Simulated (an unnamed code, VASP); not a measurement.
**One calculation of AlB3P4, two programs**

```
Al B P
1.0
     4.77721    0.00000    0.00000
    -2.38861    4.13719    0.00000
     0.00000    0.00000    5.49770
Al B P
1 3 4
Cartesian
  0.0000 0.0000 2.8233
  2.3886 0.0000 0.0629
  -1.1943 2.0686 0.0629
  1.1943 2.0686 0.0629
  2.3886 0.0000 3.6110
  -1.1943 2.0686 3.6110
  1.1943 2.0686 3.6110
  0.0000 0.0000 5.9879
```

Alike in both runs: functional PBE; k mesh 4 × 4 × 3; occupations gaussian, width 0.2 eV; no spin polarisation.

The unnamed code relaxed the structure, and its values are those at the end. VASP's run is a single point on that final structure, the one shown.

|  | VASP | unnamed code |
| --- | --- | --- |
| version | VASP 6.6.1 | unnamed code |
| potentials or method | VASP PAW PBE potentials, release 64 (Al, B, P) | scalar-relativistic, plane waves, PAW |
| plane-wave cutoff (eV) | 500 | 420 |
| valence electrons in the cell | 32 | 32 |

|  | VASP | unnamed code | unnamed code less VASP |
| --- | --- | --- | --- |
| gap on the k mesh at the Fermi level (eV) | none | none | - |
| pressure (GPa) | 0.0 | 0.1 | +0.18 |
| rms of the force components (eV/Å) | 0.013 | 0.010 | -0.0026 |

A gap of «none» marks a metal or a gap that the smearing closes.

The k mesh is coarse, so the values compare programs but aren't converged.

How long it took:

- unnamed code: 40 s of wall time on 1 thread of an Arm Neoverse V2, started by `dft run input.yaml --threads 1 --pin off --max-ram 2560MiB --backend cpu --events-out ev --progress --plain --runs-dir out`.

Each time is that of a single run on a shared host, so it is rough. The unnamed code's time covers its whole relaxation, of 14 steps. The unnamed code was a development build. These times show the scale of the cost.
